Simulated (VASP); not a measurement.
Input of a VASP 6.6.1 run:

The input POSCAR:

```
BaTe
1.0
    4.8953716053      0.0000000000      0.0000000000
   -2.4476858027      4.2395161711      0.0000000000
    0.0000000000      0.0000000000      8.5840688924
Ba Te
2 2
Direct
    0.0000000000      0.0000000000      0.0000000000
    0.0000000000      0.0000000000      0.5000000000
    0.3333333333      0.6666666667      0.2500000000
    0.6666666667      0.3333333333      0.7500000000
```

Contents of INCAR.step1:

```
PREC = Accurate ; ENCUT = 550
ISMEAR = 0 ; SIGMA = 0.01
LREAL = F ; LASPH = T
NELM = 120 ; NBANDS = 24
GGA = PE ; ALGO = Normal
EDIFF = 1E-5 ; LWAVE = T
LCHARG = F ; GGA_COMPAT = F
```

INCAR.step2

```
PREC = Accurate ; ENCUT = 550
EDIFF = 1E-6 ; ISMEAR = 0
SIGMA = 0.01 ; LREAL = F
LASPH = T ; NELM = 120
ALGO = Normal ; ISIF = 2
LWAVE = F ; LCHARG = F
METAGGA = R2SCAN ; LMIXTAU = T
NBANDS = 24 ; ISTART = 1
GGA_COMPAT = F
```

KPOINTS

```
regular mesh
0
Gamma
  12 12 4
```

Potentials or basis: VASP PAW PBE potentials, release 64 (Ba_sv, Te).

The run is started by

```sh
$ cat potpaw_PBE.64/Ba_sv/POTCAR potpaw_PBE.64/Te/POTCAR > POTCAR
$ cp INCAR.step1 INCAR
$ mpirun -np 1 vasp_std > vasp.out
$ cp INCAR.step2 INCAR
$ mpirun -np 1 vasp_std > vasp.out
```

Predict the pressure.

0.3 GPa.

What does it give for the band gap on the k mesh?

2.05 eV (least direct gap 2.10 eV).

Caveat: the PAW data sets were made with another functional, which shifts forces and pressure a little; spin-orbit coupling is left out, which moves the levels of the heavy elements. A k mesh can miss the band edges.

Cost: the r2SCAN single point behind this (4 atoms in its input) took 38 min of wall time on one MPI rank of Intel Xeon 8259CL. The host was shared with other jobs, which can slow a run.
